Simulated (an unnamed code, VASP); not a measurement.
ZrN: VASP beside the unnamed code

```xyz
18
Lattice="3.2492 0.0000 0.0000 0.0000 3.2492 0.0000 0.0000 0.0000 32.3805" Properties=species:S:1:pos:R:3 pbc="T T T"
Zr    0.0000    0.0000    7.1476
Zr    1.6246    1.6246    9.3528
Zr    0.0000    0.0000   11.5825
Zr    1.6246    1.6246   13.9190
Zr    0.0000    0.0000   16.1903
Zr    1.6246    1.6246   18.4615
Zr    0.0000    0.0000   20.7980
Zr    1.6246    1.6246   23.0277
Zr    0.0000    0.0000   25.2329
N     1.6246    1.6246    6.9740
N     0.0000    0.0000    9.2838
N     1.6246    1.6246   11.6484
N     0.0000    0.0000   13.8751
N     1.6246    1.6246   16.1903
N     0.0000    0.0000   18.5054
N     1.6246    1.6246   20.7322
N     0.0000    0.0000   23.0968
N     1.6246    1.6246   25.4065
```

Alike in both runs: functional PBE; k mesh 8 × 8 × 1; occupations methfessel-paxton of order 1, width 0.1 eV; no spin polarisation.

The unnamed code relaxed the structure, and its values are those at the end. VASP's run is a single point on that final structure, the one shown.

|  | VASP | unnamed code |
| --- | --- | --- |
| version | VASP 6.6.1 | unnamed code |
| potentials or method | VASP PAW PBE potentials, release 64 (Zr_sv, N) | scalar-relativistic, plane waves, PAW |
| plane-wave cutoff (eV) | 520 | 420 |
| valence electrons in the cell | 153 | 153 |

|  | VASP | unnamed code | unnamed code less VASP |
| --- | --- | --- | --- |
| gap on the k mesh at the Fermi level (eV) | none | none | - |
| rms of the force components (eV/Å) | 0.011 | 0.011 | -0.0007 |

A gap of «none» marks a metal or a gap that the smearing closes. With one functional, cell and mesh, what is left measures potentials, basis and numerics. The unnamed code's warnings: vacuum below fermi, vacuum density over bound.

Time and hardware:

|  | VASP | unnamed code |
| --- | --- | --- |
| wall time | not given | 128 s |
| run on | 1 core | 4 threads |
| processor | virtual AMD Turin | Intel Xeon Platinum 8259CL (Skylake/Cascade Lake) |
| launch command | `mpirun -np 1 vasp_std > vasp.out` | `dft run input.yaml --threads 4 --pin off --max-ram 10240MiB --backend cpu --events-out ev --progress --plain --runs-dir out` |

Each run was timed once on a host shared with other jobs, which can slow it. The unnamed code's time covers its whole relaxation, of 9 steps. The unnamed code was a development build. These times show the scale of the cost.
